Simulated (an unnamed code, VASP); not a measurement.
**Two plane-wave programs on SnO2**

INCAR

```
  ALGO = Normal
  EDIFF = 1E-6
  ENCUT = 520
  GGA = PE
  ISIF = 2
  ISMEAR = 0
  IVDW = 12
  LASPH = T
  LCHARG = F
  LREAL = F
  LWAVE = F
  NBANDS = 35
  NELM = 80
  PREC = Accurate
  SIGMA = 0.05
```

File KPOINTS:

```
k-points
0
Gamma
  12 12 4
```

POSCAR

```
SnO2
1.0
    3.1576622583      0.0000000000      0.0000000000
   -1.5788311291      2.7346157322      0.0000000000
    0.0000000000      0.0000000000     10.1640545523
Sn O
2 4
Direct
   -0.0649822401      0.0000000000      0.5000000000
    0.0649822401      0.0000000000      0.0000000000
    0.6008675808      0.3333333333      0.4018520904
    0.7324657525      0.3333333333      0.0981479096
    0.2675342475      0.6666666667      0.5981479096
    0.3991324192      0.6666666667      0.9018520904
```

Input for the unnamed code:

```yaml
crystal:
  lattice:
    - [3.1576622583, 0.0, 0.0]
    - [-1.5788311291, 2.7346157322, 0.0]
    - [0.0, 0.0, 10.1640545523]
  atoms:
    - { symbol: Sn, position: [-0.0649822401, 0.0, 0.5] }
    - { symbol: Sn, position: [0.0649822401, 0.0, 0.0] }
    - { symbol: O, position: [0.6008675808, 0.3333333333, 0.4018520904] }
    - { symbol: O, position: [0.7324657525, 0.3333333333, 0.0981479096] }
    - { symbol: O, position: [0.2675342475, 0.6666666667, 0.5981479096] }
    - { symbol: O, position: [0.3991324192, 0.6666666667, 0.9018520904] }
basis:
  ecutwfc: 520.0
kpoints:
  mp_grid: { grid: [12, 12, 4] }
hamiltonian:
  xc: pbe
  pseudopotentials: { kind: paw, paw: { folder: soft_1 } }
  dispersion: d3bj
scf:
  occupations: { method: gaussian, width: 0.05 }
output:
  forces: true
  stress: true
  eigenvalues: true
```

Change from the starting cell: mode 1 frozen in at -0.211 Å, equal normal strain along x, y and z -0.0167.

Alike in both runs: task single point; functional PBE; dispersion D3(BJ); k mesh 12 × 12 × 4; occupations gaussian, width 0.05 eV; no spin polarisation.

|  | VASP | unnamed code |
| --- | --- | --- |
| version | VASP 6.6.1 | unnamed code |
| potentials or method | VASP PAW PBE potentials, release 64 (Sn_d, O) | scalar-relativistic, plane waves, PAW |
| plane-wave cutoff (eV) | 520 | 520 |
| valence electrons in the cell | 52 | 52 |

VASP gave:

* gap on the k mesh at the Fermi level (eV): 2.40
* least direct gap on the mesh (eV): 2.84
* pressure (GPa): 8.4
* traceless stress, the component that is largest in VASP (GPa): -3.71
* rms of the force components (eV/Å): 0.320

Which values does the unnamed code return?

gap on the k mesh at the Fermi level (eV): 2.42; least direct gap on the mesh (eV): 2.85; pressure (GPa): 7.7; traceless stress, the component that is largest in VASP (GPa): -3.30; rms of the force components (eV/Å): 0.289.

Atom by atom the forces differ by 0.031 eV/Å (rms over components).

Time and hardware:

|  | unnamed code | VASP |
| --- | --- | --- |
| wall time | 40 s | not given |
| run on | 2 threads | 1 core |
| processor | Arm Neoverse N1 | AMD EPYC 7R32 (Zen 2) |
| launch command | `dft run input.yaml --threads 2 --pin off --max-ram 4096MiB --backend cpu --events-out ev --progress --plain --runs-dir out` | `mpirun -np 1 vasp_std > vasp.out` |

Each time is that of a single run on a shared host, so it is rough. A run may also have computed things that aren't shown. The unnamed code was a development build.
